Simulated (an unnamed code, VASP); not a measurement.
## Two plane-wave programs on Cs2BaP2

```
CELL_PARAMETERS angstrom
5.32531 0.00000 0.00000
-2.66266 4.61186 0.00000
0.00000 0.00000 8.80390
ATOMIC_POSITIONS crystal
Cs 0.33333 0.66667 0.32607
Cs 0.66667 0.33333 0.67393
Ba 0.00000 0.00000 0.00000
P 0.33333 0.66667 0.85359
P 0.66667 0.33333 0.14641
```

Alike in both runs: functional PBE; k mesh 12 × 12 × 6; occupations gaussian, width 0.1 eV; no spin polarisation.

The unnamed code relaxed the structure, and its values are those at the end. VASP's run is a single point on that final structure, the one shown.

```csv
,VASP,unnamed code
version,VASP 6.6.1,unnamed code
potentials or method,"VASP PAW PBE potentials, release 64 (Cs_sv, Ba_sv, P)","scalar-relativistic, plane waves, PAW"
plane-wave cutoff (eV),520,420
valence electrons in the cell,38,38
```

|  | VASP | unnamed code | unnamed code less VASP |
| --- | --- | --- | --- |
| gap on the k mesh at the Fermi level (eV) | none | none | - |
| pressure (GPa) | 0.2 | 0.0 | -0.19 |
| rms of the force components (eV/Å) | 0.012 | 0.001 | -0.0104 |

A gap of «none» marks a metal or a gap that the smearing closes. The functional is the same, so the differences come from potentials, cutoffs and numerics.

Spin-orbit coupling is off throughout.

Time and hardware:

- unnamed code: 243 s of wall time on 1 thread of an Arm Neoverse V2, started by `dft run input.yaml --threads 1 --pin off --max-ram 2560MiB --backend cpu --events-out ev --progress --plain --runs-dir out`.

Each run was timed once on a host shared with other jobs, which can slow it. The unnamed code's time covers its whole relaxation, of 7 steps. The unnamed code was a development build. These times show the scale of the cost.
